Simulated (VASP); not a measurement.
# Ca (Fm-3m) in VASP: single point with PBE

Aim: the single point of Ca with PBE.

Program: VASP 6.6.1. These are calculated values, not measurements. Logs are shortened: lines on timing, memory, paths and dates and some standing lists are left out, and cuts for length are marked.

## (1) The cell of the first run

Symmetry: Fm-3m, No. 225, cubic system. Conventional cell: a = 5.633 Å, b = 5.633 Å, c = 5.633 Å, α = 90.00°, β = 90.00°, γ = 90.00°. Ca (site symmetry m-3m) has 12 Ca at 3.98 Å within 5.2 Å.

## (2) Single point, PBE (volume scaled by 1.06)

INCAR

```
SYSTEM = Ca
PREC = Accurate
ENCUT = 520
EDIFF = 1E-7
ISMEAR = -1
SIGMA = 0.03
LREAL = .False.
LASPH = .True.
NELM = 100
ALGO = Normal
ISIF = 2
LWAVE = .False.
LCHARG = .False.
GGA = PE
NBANDS = 11
```

KPOINTS

```
Automatic mesh
0
Gamma
  11 11 11
  0 0 0
```

POSCAR

```
Ca
1.0
    0.0000000000      2.8163090599      2.8163090599
    2.8163090599      0.0000000000      2.8163090599
    2.8163090599      2.8163090599      0.0000000000
Ca
1
Direct
    0.0000000000      0.0000000000      0.0000000000
```

Potentials or basis: VASP PAW PBE potentials, release 64 (Ca_sv).

Command:

```sh
cat potpaw_PBE.64/Ca_sv/POTCAR > POTCAR
mpirun -np 1 vasp_std > vasp.out
```

OUTCAR:

```text
SYSTEM = Ca
   PREC = Accurate
   ENCUT = 520
   EDIFF = 1E-7
   ISMEAR = -1
   LREAL = .False.
   LASPH = .True.
   NELM = 100
   ISIF = 2
   GGA = PE

 ion  position               nearest neighbor table
   1  0.000  0.000  0.000-

  LATTYP: Found a face centered cubic cell.
 ALAT       =     5.6326181198

  Lattice vectors:

 A1 = (   0.0000000000,   2.8163090599,   2.8163090599)
 A2 = (   2.8163090599,   0.0000000000,   2.8163090599)
 A3 = (   2.8163090599,   2.8163090599,   0.0000000000)

Analysis of symmetry for initial positions (statically):
=====================================================================
 Subroutine PRICEL returns:
 Original cell was already a primitive cell.

 Routine SETGRP: Setting up the symmetry group for a
 face centered cubic supercell.

 Subroutine GETGRP returns: Found 48 space group operations
 (whereof 48 operations were pure point group operations)
 out of a pool of 48 trial point group operations.

The static configuration has the point symmetry O_h .

Analysis of symmetry for dynamics (positions and initial velocities):
=====================================================================
 Subroutine PRICEL returns:
 Original cell was already a primitive cell.

 Routine SETGRP: Setting up the symmetry group for a
 face centered cubic supercell.

 Subroutine GETGRP returns: Found 48 space group operations
 (whereof 48 operations were pure point group operations)
 out of a pool of 48 trial point group operations.

The dynamic configuration has the point symmetry O_h .

 Subroutine INISYM returns: Found 48 space group operations
 (whereof 48 operations are pure point group operations),
 and found     1 'primitive' translations

----------------------------------------------------------------------------------------

                                     Primitive cell

  volume of cell :      44.6757

  direct lattice vectors                    reciprocal lattice vectors
     0.000000000  2.816309060  2.816309060    -0.177537333  0.177537333  0.177537333
     2.816309060  0.000000000  2.816309060     0.177537333 -0.177537333  0.177537333
     2.816309060  2.816309060  0.000000000     0.177537333  0.177537333 -0.177537333

  length of vectors
     3.982862468  3.982862468  3.982862468     0.307503681  0.307503681  0.307503681

  position of ions in fractional coordinates (direct lattice)
     0.000000000  0.000000000  0.000000000

  ion indices of the primitive-cell ions
   primitive index   ion index
                 1           1

----------------------------------------------------------------------------------------

 KPOINTS: Automatic mesh

Automatic generation of k-mesh.
 Grid dimensions read from file:
 generate k-points for:   11   11   11

 Generating k-lattice:

  Cartesian coordinates                     Fractional coordinates (reciprocal lattice)
    -0.016139758  0.016139758  0.016139758     0.090909091  0.000000000  0.000000000
     0.016139758 -0.016139758  0.016139758     0.000000000  0.090909091  0.000000000
     0.016139758  0.016139758 -0.016139758     0.000000000  0.000000000  0.090909091

  Length of vectors
     0.027954880  0.027954880  0.027954880

  Shift w.r.t. Gamma in fractional coordinates (k-lattice)
     0.000000000  0.000000000  0.000000000

 Subroutine IBZKPT returns following result:
 ===========================================

 Found     56 irreducible k-points:

 Following reciprocal coordinates:
            Coordinates               Weight
  0.000000  0.000000  0.000000      1.000000
  0.090909  0.000000  0.000000      8.000000
  0.181818  0.000000  0.000000      8.000000
  0.272727  0.000000  0.000000      8.000000
  0.363636  0.000000  0.000000      8.000000
  0.454545  0.000000  0.000000      8.000000
[... 16 lines left out ...]
 -0.272727  0.181818  0.000000     24.000000
 -0.181818  0.181818  0.000000     12.000000
 [... further k-points ...]
   k-points           NKPTS =     56   k-points in BZ     NKDIM =     56   number of bands    NBANDS=     11
   number of dos      NEDOS =    301   number of ions     NIONS =      1
   total plane-waves  NPLWV =  27000
   dimension x,y,z NGX =    30 NGY =   30 NGZ =   30
   dimension x,y,z NGXF=    60 NGYF=   60 NGZF=   60
   ions per type =               1
   NGX,Y,Z   is equivalent  to a cutoff of  12.52, 12.52, 12.52 a.u.
   NGXF,Y,Z  is equivalent  to a cutoff of  25.04, 25.04, 25.04 a.u.
 SYSTEM =  Ca
   PREC   = accura    normal or accurate (medium, high low for compatibility)
   ISTART =      0    job   : 0-new  1-cont  2-samecut
   ICHARG =      2    charge: 1-file 2-atom 10-const
   ISPIN  =      1    spin polarized calculation?
   LNONCOLLINEAR =      F non collinear calculations
   LSORBIT =      F    spin-orbit coupling
   LASPH  =      T    aspherical Exc in radial PAW
   ENCUT  =  520.0 eV  38.22 Ry    6.18 a.u.   7.41  7.41  7.41*2*pi/ulx,y,z
   NELM   =    100;   NELMIN=  2; NELMDL= -5     # of ELM steps
   EDIFF  = 0.1E-06   stopping-criterion for ELM
   LREAL  =      F    real-space projection
   EDIFFG = 0.1E-05   stopping-criterion for IOM
   NSW    =      0    number of steps for IOM
   IBRION =     -1    ionic relax: 0-MD 1-quasi-New 2-CG
   NFREE  =      0    steps in history (QN), initial steepest desc. (CG)
   ISIF   =      2    stress and relaxation
   ISYM   =      2    0-nonsym 1-usesym 2-fastsym
   POTIM  = 0.5000    time-step for ionic-motion
   TEBEG  =    0.0;   TEEND  =   0.0 temperature during run
   PSTRESS=    0.0 pullay stress
   NELECT =      10.0000    total number of electrons
   NUPDOWN=      -1.0000    fix difference up-down
   EMIN   =  10.00;   EMAX   =-10.00  energy-range for DOS
   EFERMI =   0.00;   METHOD = LEGACY
   ISMEAR =    -1;   SIGMA  =   0.03  broadening in eV -4-tet -1-fermi 0-gaus
   EFERMI_NEDOS =   21; number of points for ismear=-14 and -15
   IALGO  =     38    algorithm
   IMIX   =      4    mixing-type and parameters
     AMIX     =   0.40;   BMIX     =  1.00
     AMIX_MAG =   1.60;   BMIX_MAG =  1.00
  volume/ion in A,a.u.               =      44.68       301.49
  Fermi-wavevector in a.u.,A,eV,Ry     =   0.993996  1.878380 13.442930  0.988028
  Thomas-Fermi vector in A             =   2.125916
   LORBIT       =      0    0 simple, 1 ext, 2 COOP (PROOUT), +10 PAW based schemes
   GGA     = PE    functional components
   LHFCALC =     F    Hartree Fock is set to
   AEXX    =    0.0000 exact exchange contribution
   IVDW    =     0    specifies the selected vdW correction
   LEPSILON=     F    determine dielectric tensor
   LRPA    =     F    only Hartree local field effects (RPA)
 non-spin polarized calculation
  energy-cutoff  :      520.00
  volume of cell :       44.68
 maximum number of plane-waves:      1243
 NGX is ok and might be reduce to    30
   NGX = 15   NGY = 15   NGZ = 15

 number of electron      10.0000000 magnetization

 number of electron       9.9999999 magnetization

 Free energy of the ion-electron system (eV)
  ---------------------------------------------------
  ext. energy  EPLUGINS =         0.00000000
  ---------------------------------------------------
  free energy    TOTEN  =        -1.92494879 eV

  energy without entropy =       -1.92029944  energy(sigma->0) =       -1.92262411

 E-fermi :   1.7414     XC(G=0):  -7.5616

 val. band max:        1.7284534901   @ k =   0.4545   0.0000   0.0000
 cond. band min:       1.7625304147   @ k =  -0.3636   0.2727   0.0909
 fundamental gap:      0.0340769246
 Fermi energy:         1.7413811444

 k-point     1 :       0.0000    0.0000    0.0000
  band No.  band energies     occupation
      1     -40.4110      2.00000
      2     -21.3340      2.00000
      3     -21.3340      2.00000
      4     -21.3340      2.00000
      5      -2.1842      2.00000
      6       3.9987      0.00000
      7       3.9987      0.00000
      8       3.9987      0.00000
      9       4.9979      0.00000
     10       4.9979      0.00000
     11      10.6135      0.00000

 k-point     2 :       0.0909    0.0000    0.0000
  band No.  band energies     occupation
      1     -40.4102      2.00000
      2     -21.3430      2.00000
      3     -21.3353      2.00000
      4     -21.3353      2.00000
      5      -2.0495      2.00000
      6       3.8570      0.00000
      7       4.0480      0.00000
      8       4.0480      0.00000
      9       4.9566      0.00000
     10       4.9566      0.00000
     11      10.7377      0.00000

 k-point     3 :       0.1818    0.0000    0.0000
  band No.  band energies     occupation
      1     -40.4080      2.00000
      2     -21.3669      2.00000
      3     -21.3386      2.00000
      4     -21.3386      2.00000
      5      -1.6555      2.00000
      6       3.4894      0.00000
      7       4.1333      0.00000
      8       4.1333      0.00000
      9       4.9184      0.00000
     10       4.9184      0.00000
     11       9.8132      0.00000

 k-point     4 :       0.2727    0.0000    0.0000
  band No.  band energies     occupation
      1     -40.4051      2.00000
      2     -21.3981      2.00000
      3     -21.3430      2.00000
      4     -21.3430      2.00000
      5      -1.0339      2.00000
      6       2.9896      0.00000
      7       4.1045      0.00000
      8       4.1045      0.00000
      9       5.0685      0.00000
     10       5.0685      0.00000
     11       8.4285      0.00000
[... 239 lines left out ...]
 k-point    22 :      -0.3636    0.1818    0.0000
  band No.  band energies     occupation
      1     -40.3999      2.00000
      2     -21.4290      2.00000
      3     -21.3735      2.00000
      4     -21.3523      2.00000
      5       0.7047      2.00000
      6       2.0973      0.00001
      7       3.3534      0.00000
      8       4.2088      0.00000
      9       5.2943      0.00000
     10       5.8810      0.00000
     11       6.8244      0.00000

 k-point    23 :      -0.2727    0.1818    0.0000
  band No.  band energies     occupation
      1     -40.4017      2.00000
      2     -21.4138      2.00000
      3     -21.3700      2.00000
      4     -21.3470      2.00000
      5      -0.1090      2.00000
      6       2.6765      0.00000
      7       3.4633      0.00000
      8       4.3033      0.00000
      9       4.8930      0.00000
     10       5.7507      0.00000
     11       7.7319      0.00000

 k-point    24 :      -0.1818    0.1818    0.0000
  band No.  band energies     occupation
      1     -40.4041      2.00000
      2     -21.3953      2.00000
      3     -21.3601      2.00000
      4     -21.3420      2.00000
      5      -0.8266      2.00000
      6       3.0402      0.00000
      7       3.7596      0.00000
      8       4.4690      0.00000
      9       4.5311      0.00000
     10       5.4483      0.00000
     11       8.8179      0.00000

 [... further k-points ...]

------------------------ aborting loop because EDIFF is reached ----------------------------------------

  FORCE on cell =-STRESS in cart. coord.  units (eV):
  Direction    XX          YY          ZZ          XY          YZ          ZX
  --------------------------------------------------------------------------------------
  -------------------------------------------------------------------------------------
  Total       -0.2532143     -0.2532143     -0.2532143      0.0000000      0.0000000     -0.0000000
  in kB       -9.0808804     -9.0808804     -9.0808804      0.0000000      0.0000000     -0.0000000
  external PRESSURE =      -9.0808804 kB  Pullay stress =       0.0000000 kB

 VOLUME and BASIS-vectors are now :
 -----------------------------------------------------------------------------
  energy-cutoff  :      520.00
  volume of cell :       44.68
      direct lattice vectors                 reciprocal lattice vectors
     0.000000000  2.816309060  2.816309060    -0.177537333  0.177537333  0.177537333
     2.816309060  0.000000000  2.816309060     0.177537333 -0.177537333  0.177537333
     2.816309060  2.816309060  0.000000000     0.177537333  0.177537333 -0.177537333

 POSITION                                       TOTAL-FORCE (eV/Angst)
 -----------------------------------------------------------------------------------
      0.00000      0.00000      0.00000        -0.000000      0.000000      0.000000
 -----------------------------------------------------------------------------------
    total drift:                               -0.000000     -0.000000      0.000000

  FREE ENERGIE OF THE ION-ELECTRON SYSTEM (eV)
  ---------------------------------------------------
  free  energy   TOTEN  =        -1.9249487875 eV

  energy  without entropy=       -1.9202994364  energy(sigma->0) =       -1.92262411
```

It took 23 s on 1 thread of Intel Xeon Platinum 8259CL at 2.50GHz (Skylake/Cascade Lake), shared host; peak memory 0.18 GiB.

Results:

| Quantity | Value |
| --- | --- |
| Free energy | -1.9249 eV |
| Pressure | -0.9 GPa |
| Band gap on the k mesh | zero (band 5 reaches 1.91 eV, above the bottom of band 6 at 1.59 eV) |

Levels at points of the mesh, in eV from the Fermi level:
| k point | band 1 | band 2 | band 3 | band 4 | band 5 | band 6 | band 7 | band 8 | band 9 | band 10 |
| --- | --- | --- | --- | --- | --- | --- | --- | --- | --- | --- |
| (0.00, 0.00, 0.00) | -42.15 | -23.08 | -23.08 | -23.08 | -3.93 | 2.26 | 2.26 | 2.26 | 3.26 | 3.26 |
